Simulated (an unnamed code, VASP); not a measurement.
## CaB6: VASP beside the unnamed code

Contents of INCAR:

```
SYSTEM = CaB6
PREC     = Accurate       ! precision mode
ENCUT    = 500            ! plane-wave cutoff, eV
EDIFF    = 1E-6           ! SCF threshold, eV
ISMEAR   = -1             ! smearing method
SIGMA    = 0.1            ! smearing width, eV
LREAL    = .FALSE.        ! projectors in reciprocal space
LASPH    = .TRUE.         ! aspherical terms in the spheres
NELM     = 120            ! most SCF steps
ALGO     = Normal         ! electronic algorithm
ISIF     = 2              ! what is computed and relaxed
LWAVE    = .FALSE.        ! write WAVECAR
LCHARG   = .TRUE.         ! write CHGCAR
GGA      = PE             ! functional
LELF     = .TRUE.         ! ELF
LVHAR    = .TRUE.       
NBANDS   = 23             ! bands
GGA_COMPAT= .FALSE.
```

Contents of KPOINTS:

```
regular mesh
0
G
  8 8 8
  0 0 0
```

POSCAR

```
CaB6
1.0
    4.0679500000      0.0000000000      0.0000000000
    0.0000000000      4.0679500000      0.0000000000
    0.0000000000      0.0000000000      4.0679500000
Ca B
1 6
Direct
    0.5000000000      0.5000000000      0.5000000000
    0.2930000000      0.0000000000      0.0000000000
    0.0000000000      0.2930000000      0.0000000000
    0.7070000000      0.0000000000      0.0000000000
    0.0000000000      0.7070000000      0.0000000000
    0.0000000000      0.0000000000      0.2930000000
    0.0000000000      0.0000000000      0.7070000000
```

Input for the unnamed code:

```yaml
crystal:
  lattice:
    - [4.06795, 0.0, 0.0]
    - [0.0, 4.06795, 0.0]
    - [0.0, 0.0, 4.06795]
  atoms:
    - { symbol: Ca, position: [0.5, 0.5, 0.5] }
    - { symbol: B, position: [0.293, 0.0, 0.0] }
    - { symbol: B, position: [0.0, 0.293, 0.0] }
    - { symbol: B, position: [0.707, 0.0, 0.0] }
    - { symbol: B, position: [0.0, 0.707, 0.0] }
    - { symbol: B, position: [0.0, 0.0, 0.293] }
    - { symbol: B, position: [0.0, 0.0, 0.707] }
  symmetry: { tolerance: 0.0003 }
kpoints:
  mp_grid: { grid: [8, 8, 8], shift: [0, 0, 0] }
  band_path:
    path:
      - [0.0, 0.0, 0.0]
      - [0.0, 0.5, 0.0]
      - [0.5, 0.5, 0.0]
      - [0.0, 0.0, 0.0]
      - [0.5, 0.5, 0.5]
      - [0.0, 0.5, 0.0]
      - [0.5, 0.5, 0.5]
      - [0.5, 0.5, 0.0]
    npoints: 8
magnetization:
  spin_polarized: false
scf:
  occupations: { method: fermi_dirac }
  lower_state_search: "off"
  max_iter: 200
hamiltonian:
  pseudopotentials: { kind: paw }
  xc: pbe
basis:
  ecutwfc: 420
  fft_grid_basis: typed
output:
  forces: true
  stress: true
  eigenvalues: true
  bader: true
  populations: true
  elf: true
  write_potential: true
  volumetric_format: npy
  dos:
    e_range: [-12, 8]
    de: 0.05
    projected: { site_lists: { B: [B], Ca: [Ca] } }
checkpoint:
  read: saved_state
```

Alike in both runs: task single point; functional PBE; k mesh 8 × 8 × 8; no spin polarisation.

|  | VASP | unnamed code |
| --- | --- | --- |
| version | VASP 6.6.1 | unnamed code |
| potentials or method | VASP PAW PBE potentials, release 64 (Ca_sv, B) | PAW plane waves |
| plane-wave cutoff (eV) | 500 | 420 |
| occupations | fermi-dirac, width 0.1 eV | fermi-dirac |
| valence electrons in the cell | 28 | 28 |

```tsv
	VASP	unnamed code	unnamed code less VASP
pressure (GPa)	12.3	12.1	-0.24
rms of the force components (eV/Å)	1.027	1.006	-0.0212
```

Atom by atom the forces differ by 0.021 eV/Å (rms over components).
